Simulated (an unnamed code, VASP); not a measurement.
## Two plane-wave programs on Ir

```
CELL_PARAMETERS angstrom
0.00000 2.24318 1.41141
2.24318 0.00000 1.41141
2.24318 2.24318 0.00000
ATOMIC_POSITIONS crystal
Ir 0.00000 0.00000 0.00000
```

Alike in both runs: task single point; functional LDA; k mesh 22 × 22 × 22; occupations gaussian, width 0.15 eV; no spin polarisation.

```csv
,VASP,unnamed code
version,VASP 6.6.1,unnamed code
potentials or method,"VASP PAW LDA potentials, release 64 (Ir), cutoff 520 eV","scalar-relativistic, plane waves, PAW"
valence electrons in the cell,9,17
```

The unnamed code gave:

| Item | Value |
| --- | --- |
| gap on the k mesh at the Fermi level (eV) | none |
| pressure (GPa) | 0.5 |
| traceless stress, the component that is largest in VASP (GPa) | -24.18 |

**Question.** Which values does VASP return?

**Answer.** gap on the k mesh at the Fermi level (eV): none; pressure (GPa): 2.9; traceless stress, the component that is largest in VASP (GPa): -23.70.

LDA's correlation is that of Perdew and Zunger in VASP and of Perdew and Wang (1992) in the unnamed code. A gap of «none» marks a metal or a gap that the smearing closes. VASP's potentials hold 9 valence electrons a cell and the unnamed code's 17, so a difference there can come from the potentials and not from the codes.

Spin-orbit coupling is off throughout.

Run times:

|  | VASP | unnamed code |
| --- | --- | --- |
| wall time | not given | 9.3 s |
| run on | 1 core | 1 thread |
| processor | Intel Xeon 6975P-C (Granite Rapids) | Intel Xeon Platinum 8223CL (Skylake/Cascade Lake) |
| launch command | `mpirun -np 1 vasp_std > vasp.out` | `dft run input.yaml --threads 1 --pin off --max-ram 2048MiB --backend cpu --events-out ev --progress --plain --runs-dir out` |

Each run was timed once on a host shared with other jobs, which can slow it. A time includes anything else that the run computed. The unnamed code was a development build.
